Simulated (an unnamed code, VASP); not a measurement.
## One calculation of TiB2, two programs

```
Ti B
1.0
     3.02920    0.00000    0.00000
    -1.51460    2.62336    0.00000
     0.00000    0.00000    3.22840
Ti B
1 2
Direct
  0.00000 0.00000 0.00000
  0.66667 0.33333 0.50000
  0.33333 0.66667 0.50000
```

Alike in both runs: functional r2SCAN0; k mesh 6 × 6 × 5; occupations fermi-dirac, width 0.05 eV; no spin polarisation.

|  | VASP | unnamed code |
| --- | --- | --- |
| version | VASP 6.6.1 | unnamed code |
| potentials or method | VASP PAW PBE potentials, release 64 (Ti_sv, B) | unnamed-code PAW |
| plane-wave cutoff (eV) | 520 | 500 |
| valence electrons in the cell | 18 | 18 |
| task | single point | projected density of states |

|  | VASP | unnamed code | unnamed code less VASP |
| --- | --- | --- | --- |
| gap on the k mesh at the Fermi level (eV) | none | none | - |
| pressure (GPa) | -5.1 | -5.6 | -0.53 |
| traceless stress, the component that is largest in VASP (GPa) | -0.93 | -1.03 | -0.098 |

VASP's potentials were made for PBE, not for r2SCAN0. A gap of «none» marks a metal or a gap that the smearing closes.

The k mesh is coarse, so the values compare programs but aren't converged.

How long it took:

- unnamed code: 45 s of wall time on 2 threads of an Arm Neoverse V1, started by `dft run input.yaml --threads 2 --pin off --max-ram 5632MiB --backend cpu --events-out ev --progress --plain --runs-dir out`.

Each run was timed once on a host shared with other jobs, which can slow it. A run may also have computed things that aren't shown. The unnamed code was a development build.
